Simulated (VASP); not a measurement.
# Zr3O (Pm-3m) in VASP: notebook

The runs below take Zr3O through single point, relaxation of cell and atoms, with PBE.

All numbers are computed with VASP 6.6.1; they aren't measurements. Logs are shortened: lines on timing, memory, paths and dates and some standing lists are left out, and cuts for length are marked.

## (1) The cell of the first run

It takes space group Pm-3m (No. 221, cubic). The conventional cell has a = 4.207 Å, b = 4.207 Å, c = 4.207 Å, α = 90.00°, β = 90.00°, γ = 90.00°. Zr (site symmetry 4/mmm) has 8 Zr at 2.97 Å and 4 O at 2.97 Å within 3.9 Å. O (site symmetry m-3m) has 12 Zr at 2.97 Å within 3.9 Å.

## (2) Single point, PBE

INCAR reads:

```
SYSTEM = Zr3O
PREC = Accurate
ENCUT = 520
EDIFF = 1E-7
ISMEAR = 0
SIGMA = 0.1
LREAL = .False.
LASPH = .True.
NELM = 80
ALGO = Normal
ISIF = 2
LWAVE = .False.
LCHARG = .False.
GGA = PE
NBANDS = 29
```

KPOINTS reads:

```
Automatic mesh
0
Gamma
  4 4 4
  0 0 0
```

POSCAR reads:

```
Zr3O
1.0
    4.2067656507      0.0000000000      0.0000000000
    0.0000000000      4.2067656507      0.0000000000
    0.0000000000      0.0000000000      4.2067656507
Zr O
3 1
Direct
    0.0000000000      0.5000000000      0.5000000000
    0.5000000000      0.0000000000      0.5000000000
    0.5000000000      0.5000000000      0.0000000000
    0.0000000000      0.0000000000      0.0000000000
```

Potentials or basis: VASP PAW PBE potentials, release 64 (Zr_sv, O).

On the command line:

```console
$ cat potpaw_PBE.64/Zr_sv/POTCAR potpaw_PBE.64/O/POTCAR > POTCAR
$ mpirun -np 1 vasp_std > vasp.out
```

OUTCAR:

```text
SYSTEM = Zr3O
   PREC = Accurate
   ENCUT = 520
   EDIFF = 1E-7
   ISMEAR = 0
   LREAL = .False.
   LASPH = .True.
   NELM = 80
   ISIF = 2
   GGA = PE

 ion  position               nearest neighbor table
   1  0.000  0.500  0.500-   2 2.97   3 2.97   3 2.97   2 2.97   2 2.97   3 2.97   3 2.97   2 2.97

   2  0.500  0.000  0.500-   1 2.97   3 2.97   3 2.97   1 2.97   3 2.97   3 2.97   1 2.97   1 2.97

   3  0.500  0.500  0.000-   1 2.97   2 2.97   1 2.97   2 2.97   2 2.97   2 2.97   1 2.97   1 2.97

   4  0.000  0.000  0.000-

  LATTYP: Found a simple cubic cell.
 ALAT       =     4.2067656507

  Lattice vectors:

 A1 = (   4.2067656507,   0.0000000000,   0.0000000000)
 A2 = (   0.0000000000,   4.2067656507,   0.0000000000)
 A3 = (   0.0000000000,   0.0000000000,   4.2067656507)

Analysis of symmetry for initial positions (statically):
=====================================================================
 Subroutine PRICEL returns:
 Original cell was already a primitive cell.

 Routine SETGRP: Setting up the symmetry group for a
 simple cubic supercell.

 Subroutine GETGRP returns: Found 48 space group operations
 (whereof 48 operations were pure point group operations)
 out of a pool of 48 trial point group operations.

The static configuration has the point symmetry O_h .

Analysis of symmetry for dynamics (positions and initial velocities):
=====================================================================
 Subroutine PRICEL returns:
 Original cell was already a primitive cell.

 Routine SETGRP: Setting up the symmetry group for a
 simple cubic supercell.

 Subroutine GETGRP returns: Found 48 space group operations
 (whereof 48 operations were pure point group operations)
 out of a pool of 48 trial point group operations.

The dynamic configuration has the point symmetry O_h .

 Subroutine INISYM returns: Found 48 space group operations
 (whereof 48 operations are pure point group operations),
 and found     1 'primitive' translations

----------------------------------------------------------------------------------------

                                     Primitive cell

  volume of cell :      74.4466

  direct lattice vectors                    reciprocal lattice vectors
     4.206765651  0.000000000  0.000000000     0.237712315  0.000000000  0.000000000
     0.000000000  4.206765651  0.000000000     0.000000000  0.237712315  0.000000000
     0.000000000  0.000000000  4.206765651     0.000000000  0.000000000  0.237712315

  length of vectors
     4.206765651  4.206765651  4.206765651     0.237712315  0.237712315  0.237712315

  position of ions in fractional coordinates (direct lattice)
     0.000000000  0.500000000  0.500000000
     0.500000000  0.000000000  0.500000000
     0.500000000  0.500000000  0.000000000
     0.000000000  0.000000000  0.000000000

  ion indices of the primitive-cell ions
   primitive index   ion index
                 1           1
                 2           2
                 3           3
                 4           4

----------------------------------------------------------------------------------------

 KPOINTS: Automatic mesh

Automatic generation of k-mesh.
 Grid dimensions read from file:
 generate k-points for:    4    4    4

 Generating k-lattice:

  Cartesian coordinates                     Fractional coordinates (reciprocal lattice)
     0.059428079  0.000000000  0.000000000     0.250000000  0.000000000  0.000000000
     0.000000000  0.059428079  0.000000000     0.000000000  0.250000000  0.000000000
     0.000000000  0.000000000  0.059428079     0.000000000  0.000000000  0.250000000

  Length of vectors
     0.059428079  0.059428079  0.059428079

  Shift w.r.t. Gamma in fractional coordinates (k-lattice)
     0.000000000  0.000000000  0.000000000

 Subroutine IBZKPT returns following result:
 ===========================================

 Found     10 irreducible k-points:

 Following reciprocal coordinates:
            Coordinates               Weight
  0.000000  0.000000  0.000000      1.000000
  0.250000  0.000000  0.000000      6.000000
  0.500000  0.000000  0.000000      3.000000
  0.250000  0.250000  0.000000     12.000000
  0.500000  0.250000  0.000000     12.000000
  0.500000  0.500000  0.000000      3.000000
  0.250000  0.250000  0.250000      8.000000
  0.500000  0.250000  0.250000     12.000000
  0.500000  0.500000  0.250000      6.000000
  0.500000  0.500000  0.500000      1.000000
   k-points           NKPTS =     10   k-points in BZ     NKDIM =     10   number of bands    NBANDS=     29
   number of dos      NEDOS =    301   number of ions     NIONS =      4
   total plane-waves  NPLWV =  32768
   dimension x,y,z NGX =    32 NGY =   32 NGZ =   32
   dimension x,y,z NGXF=    64 NGYF=   64 NGZF=   64
   ions per type =               3   1
   NGX,Y,Z   is equivalent  to a cutoff of  12.65, 12.65, 12.65 a.u.
   NGXF,Y,Z  is equivalent  to a cutoff of  25.29, 25.29, 25.29 a.u.
 SYSTEM =  Zr3O
   PREC   = accura    normal or accurate (medium, high low for compatibility)
   ISTART =      0    job   : 0-new  1-cont  2-samecut
   ICHARG =      2    charge: 1-file 2-atom 10-const
   ISPIN  =      1    spin polarized calculation?
   LNONCOLLINEAR =      F non collinear calculations
   LSORBIT =      F    spin-orbit coupling
   LASPH  =      T    aspherical Exc in radial PAW
   ENCUT  =  520.0 eV  38.22 Ry    6.18 a.u.   7.82  7.82  7.82*2*pi/ulx,y,z
   NELM   =     80;   NELMIN=  2; NELMDL= -5     # of ELM steps
   EDIFF  = 0.1E-06   stopping-criterion for ELM
   LREAL  =      F    real-space projection
   EDIFFG = 0.1E-05   stopping-criterion for IOM
   NSW    =      0    number of steps for IOM
   IBRION =     -1    ionic relax: 0-MD 1-quasi-New 2-CG
   NFREE  =      0    steps in history (QN), initial steepest desc. (CG)
   ISIF   =      2    stress and relaxation
   ISYM   =      2    0-nonsym 1-usesym 2-fastsym
   POTIM  = 0.5000    time-step for ionic-motion
   TEBEG  =    0.0;   TEEND  =   0.0 temperature during run
   PSTRESS=    0.0 pullay stress
   NELECT =      42.0000    total number of electrons
   NUPDOWN=      -1.0000    fix difference up-down
   EMIN   =  10.00;   EMAX   =-10.00  energy-range for DOS
   EFERMI =   0.00;   METHOD = LEGACY
   ISMEAR =     0;   SIGMA  =   0.10  broadening in eV -4-tet -1-fermi 0-gaus
   EFERMI_NEDOS =   21; number of points for ismear=-14 and -15
   IALGO  =     38    algorithm
   IMIX   =      4    mixing-type and parameters
     AMIX     =   0.40;   BMIX     =  1.00
     AMIX_MAG =   1.60;   BMIX_MAG =  1.00
  volume/ion in A,a.u.               =      18.61       125.60
  Fermi-wavevector in a.u.,A,eV,Ry     =   1.352725  2.556280 24.896834  1.829866
  Thomas-Fermi vector in A             =   2.480040
   LORBIT       =      0    0 simple, 1 ext, 2 COOP (PROOUT), +10 PAW based schemes
   GGA     = PE    functional components
   LHFCALC =     F    Hartree Fock is set to
   AEXX    =    0.0000 exact exchange contribution
   IVDW    =     0    specifies the selected vdW correction
   LEPSILON=     F    determine dielectric tensor
   LRPA    =     F    only Hartree local field effects (RPA)
 non-spin polarized calculation
 Gauss-broadening in eV      SIGMA  =   0.10
  energy-cutoff  :      520.00
  volume of cell :       74.45
 maximum number of plane-waves:      2016
 NGX is ok and might be reduce to    32
   NGX = 15   NGY = 15   NGZ = 15

 number of electron      41.9999997 magnetization

 Free energy of the ion-electron system (eV)
  ---------------------------------------------------
  ext. energy  EPLUGINS =         0.00000000
  ---------------------------------------------------
  free energy    TOTEN  =       -30.13287220 eV

  energy without entropy =      -30.11814581  energy(sigma->0) =      -30.12550901

 E-fermi :   8.8675     XC(G=0): -11.2640

 val. band max:        8.8405121498   @ k =   0.5000   0.2500   0.2500
 cond. band min:       8.9809857294   @ k =   0.2500   0.2500   0.0000
 fundamental gap:      0.1404735797
 Fermi energy:         8.8675173512

 k-point     1 :       0.0000    0.0000    0.0000
  band No.  band energies     occupation
      1     -39.8723      2.00000
      2     -39.5409      2.00000
      3     -39.5409      2.00000
      4     -18.3930      2.00000
      5     -18.3930      2.00000
      6     -18.3930      2.00000
[... 21 lines left out ...]
     28      13.8845      0.00000
     29      15.1112      0.00000

 k-point     2 :       0.2500    0.0000    0.0000
  band No.  band energies     occupation
      1     -39.8306      2.00000
      2     -39.5836      2.00000
      3     -39.5403      2.00000
      4     -18.2982      2.00000
      5     -18.2982      2.00000
      6     -18.2497      2.00000
[... 21 lines left out ...]
     28      12.8129      0.00000
     29      12.8129      0.00000

 k-point     3 :       0.5000    0.0000    0.0000
  band No.  band energies     occupation
      1     -39.7628      2.00000
      2     -39.6524      2.00000
      3     -39.5396      2.00000
      4     -18.1626      2.00000
      5     -18.1626      2.00000
      6     -17.9680      2.00000
[... 21 lines left out ...]
     28      11.7372      0.00000
     29      12.0187      0.00000

 k-point     4 :       0.2500    0.2500    0.0000
  band No.  band energies     occupation
      1     -39.7934      2.00000
      2     -39.5962      2.00000
      3     -39.5645      2.00000
      4     -18.3605      2.00000
      5     -18.1984      2.00000
      6     -18.0430      2.00000
[... 149 lines left out ...]
     28      11.9711      0.00000
     29      12.1965      0.00000

 k-point     9 :       0.5000    0.5000    0.2500
  band No.  band energies     occupation
      1     -39.6500      2.00000
      2     -39.6497      2.00000
      3     -39.6497      2.00000
      4     -18.5502      2.00000
      5     -18.3653      2.00000
      6     -18.2028      2.00000
[... 21 lines left out ...]
     28      12.0719      0.00000
     29      12.2155      0.00000

 k-point    10 :       0.5000    0.5000    0.5000
  band No.  band energies     occupation
      1     -39.6488      2.00000
      2     -39.6488      2.00000
      3     -39.6488      2.00000
      4     -18.7437      2.00000
      5     -18.3584      2.00000
      6     -18.3584      2.00000
[... 21 lines left out ...]
     28      12.7304      0.00000
     29      12.7304      0.00000

------------------------ aborting loop because EDIFF is reached ----------------------------------------

  FORCE on cell =-STRESS in cart. coord.  units (eV):
  Direction    XX          YY          ZZ          XY          YZ          ZX
  --------------------------------------------------------------------------------------
  -------------------------------------------------------------------------------------
  Total       -0.1151430     -0.1151430     -0.1151430     -0.0000000     -0.0000000      0.0000000
  in kB       -2.4780116     -2.4780116     -2.4780116     -0.0000000     -0.0000000      0.0000000
  external PRESSURE =      -2.4780116 kB  Pullay stress =       0.0000000 kB

 VOLUME and BASIS-vectors are now :
 -----------------------------------------------------------------------------
  energy-cutoff  :      520.00
  volume of cell :       74.45
      direct lattice vectors                 reciprocal lattice vectors
     4.206765651  0.000000000  0.000000000     0.237712315  0.000000000  0.000000000
     0.000000000  4.206765651  0.000000000     0.000000000  0.237712315  0.000000000
     0.000000000  0.000000000  4.206765651     0.000000000  0.000000000  0.237712315

 POSITION                                       TOTAL-FORCE (eV/Angst)
 -----------------------------------------------------------------------------------
      0.00000      2.10338      2.10338         0.000000      0.000000      0.000000
      2.10338      0.00000      2.10338         0.000000      0.000000      0.000000
      2.10338      2.10338      0.00000         0.000000      0.000000      0.000000
      0.00000      0.00000      0.00000         0.000000      0.000000      0.000000
 -----------------------------------------------------------------------------------
    total drift:                                0.000000     -0.000000     -0.000000

  FREE ENERGIE OF THE ION-ELECTRON SYSTEM (eV)
  ---------------------------------------------------
  free  energy   TOTEN  =       -30.1328722046 eV

  energy  without entropy=      -30.1181458094  energy(sigma->0) =      -30.12550901
```

Run time: 36 s. Hardware: 1 thread of AMD EPYC 7R13, shared host; peak memory 0.15 GiB.

What came out:

```yaml
Free_energy: -30.1329 eV
Pressure: -0.2 GPa
Band_gap_on_the_k_mesh: zero (band 21 reaches 9.82 eV, above the bottom of band 22 at 6.97 eV)
```

Levels at points of the mesh, in eV from the Fermi level:
```
           k point  band 18  band 19  band 20  band 21  band 22  band 23  band 24  band 25
(0.00, 0.00, 0.00)    -2.29    -1.99    -1.99    -1.89    -1.89    -1.89     2.92     2.92
(0.50, 0.00, 0.00)    -1.40    -0.33    -0.15    -0.08     0.89     0.89     0.94     0.94
(0.50, 0.50, 0.00)    -0.87    -0.84    -0.35     0.95     1.00     1.00     1.36     1.36
(0.50, 0.50, 0.50)    -2.40    -2.40    -1.10     0.67     0.67     0.67     2.39     2.63
```

Caveat: the k points lie up to 0.37 Å⁻¹ apart.

(Continued in part 2 of 2.)
